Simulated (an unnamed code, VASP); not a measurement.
## One calculation of SiC, two programs

```
CELL_PARAMETERS angstrom
3.09693 0.00000 0.00000
0.00000 4.37972 0.00000
0.00000 0.00000 29.71994
ATOMIC_POSITIONS crystal
Si 0.00000 0.04248 0.37829
Si 0.50000 0.49314 0.41999
Si 0.00000 0.99518 0.47446
Si 0.50000 0.49518 0.52554
Si 0.00000 0.99313 0.58001
Si 0.50000 0.54248 0.62171
C 0.50000 0.23685 0.37012
C 0.00000 0.73706 0.42134
C 0.50000 0.24530 0.47381
C 0.00000 0.74529 0.52619
C 0.50000 0.23706 0.57866
C 0.00000 0.73685 0.62988
```

Alike in both runs: task single point; functional PBE; k mesh 8 × 6 × 1; occupations gaussian, width 0.03 eV; no spin polarisation.

|  | VASP | unnamed code |
| --- | --- | --- |
| version | VASP 6.6.1 | unnamed code |
| potentials or method | VASP PAW PBE potentials, release 64 (Si, C) | scalar-relativistic, plane waves, PAW |
| plane-wave cutoff (eV) | 520 | 420 |
| valence electrons in the cell | 48 | 48 |

|  | VASP | unnamed code | unnamed code less VASP |
| --- | --- | --- | --- |
| gap on the k mesh at the Fermi level (eV) | 0.45 | 0.46 | +0.010 |
| least direct gap on the mesh (eV) | 0.74 | 0.75 | +0.009 |
| rms of the force components (eV/Å) | 0.004 | 0.000 | -0.0034 |

How long it took:

|  | VASP | unnamed code |
| --- | --- | --- |
| wall time | not given | 40 s |
| run on | 1 core | 2 threads |
| processor | virtual AMD Turin | AMD EPYC 7R13 (Zen 3) |
| GPUs | none | 1 NVIDIA H100 GPU |
| launch command | `mpirun -np 1 vasp_std > vasp.out` | not recorded |

Each time is that of a single run on a host shared with other jobs, which can slow it. A run may also have computed things that aren't shown. The unnamed code was a development build.
